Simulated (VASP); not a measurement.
Input of a VASP 6.6.1 run:

File INCAR:

```
PREC = Accurate
ENCUT = 600
EDIFF = 1E-6
ISMEAR = 0
SIGMA = 0.01
LREAL = False
LASPH = True
NELM = 120
ALGO = Normal
ISIF = 2
LWAVE = False
LCHARG = False
GGA = PE
NBANDS = 15
GGA_COMPAT = False
```

The input KPOINTS:

```
regular mesh
0
Gamma
  4 4 4
```

Contents of POSCAR:

```
YN
1.0
    0.0000000000      2.6863963115      2.6863963115
    2.6863963115      0.0000000000      2.6863963115
    2.6863963115      2.6863963115      0.0000000000
Y N
1 1
Direct
    0.0000000000      0.0000000000      0.0000000000
    0.2500000000      0.2500000000      0.2500000000
```

Potentials or basis: VASP PAW PBE potentials, release 64 (Y_sv, N).

The run is started by

```sh
$ cat potpaw_PBE.64/Y_sv/POTCAR potpaw_PBE.64/N/POTCAR > POTCAR
$ mpirun -np 1 vasp_std > vasp.out
```

(1) Estimate the band gap on the k mesh.

(2) What does it give for the pressure?

## Answers

(1) 1.91 eV, indirect (least direct gap 2.18 eV).

(2) -5.7 GPa.

Caveat: the k points lie up to 0.51 Å⁻¹ apart; the cell differs from its parent crystal (strain +2.0%).

Cost: the PBE single point behind this (2 atoms in its input) took 5.2 s on one MPI rank of Intel Xeon 6975P-C (Granite Rapids). The host was shared with other jobs.
